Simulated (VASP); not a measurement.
Input of a VASP 6.6.1 run:

File INCAR:

```
  PREC = Accurate
  ENCUT = 520
  EDIFF = 1E-7
  ISMEAR = 0
  SIGMA = 0.02
  LREAL = False
  LASPH = True
  NELM = 60
  ALGO = Normal
  ISIF = 2
  LWAVE = False
  LCHARG = False
  GGA = CA
  NBANDS = 44
```

File KPOINTS:

```
Automatic mesh
0
Gamma
  6 6 6
```

File POSCAR:

```
SiO2
1.0
   -2.6673647071      4.8326295758      4.5254266178
    2.6673647071     -4.8326295758      4.5254266178
    2.5390817457      4.7618239329     -4.5254266178
Si O
4 8
Direct
    0.9240145392      0.8241939052      0.0612678687
    0.7370739635      0.1372533295      0.5612678687
    0.0759854608      0.1758060948      0.9387321313
    0.2629260365      0.8627466705      0.4387321313
    0.1228695846      0.8728695846      0.2500000000
    0.8771304154      0.1271304154      0.7500000000
    0.8007418249      0.4749105638      0.7448795395
    0.2300310243      0.0558622854      0.7551204605
    0.1992581751      0.5250894362      0.2551204605
    0.7699689757     -0.0558622854      0.2448795395
    0.0000000000      0.0000000000      0.0000000000
    0.5000000000      0.0000000000      0.5000000000
```

Potentials or basis: VASP PAW LDA potentials, release 64 (Si, O).

Launch:

```sh
$ cat potpaw_LDA.64/Si/POTCAR potpaw_LDA.64/O/POTCAR > POTCAR
$ mpirun -np 1 vasp_std > vasp.out
```

Problem. What does it give for the pressure?

Solution. -5.3 GPa.

Problem. Estimate the band gap on the k mesh.

Solution. 5.32 eV.

Stress tensor (GPa, compression positive):
```
-2.90 -0.95  0.00
-0.95 -7.99  0.00
 0.00  0.00 -5.12
```

Caveat: the cell differs from its parent crystal (biaxial strain in the a-b plane: +2.0 %); the stress differs along the axes, from -8 to -3 GPa. A k mesh can miss the band edges.

Cost: the LDA single point behind this (12 atoms in its input) took 41 min on one MPI rank of Intel Xeon 8259CL. The host was shared, so the time is rough.
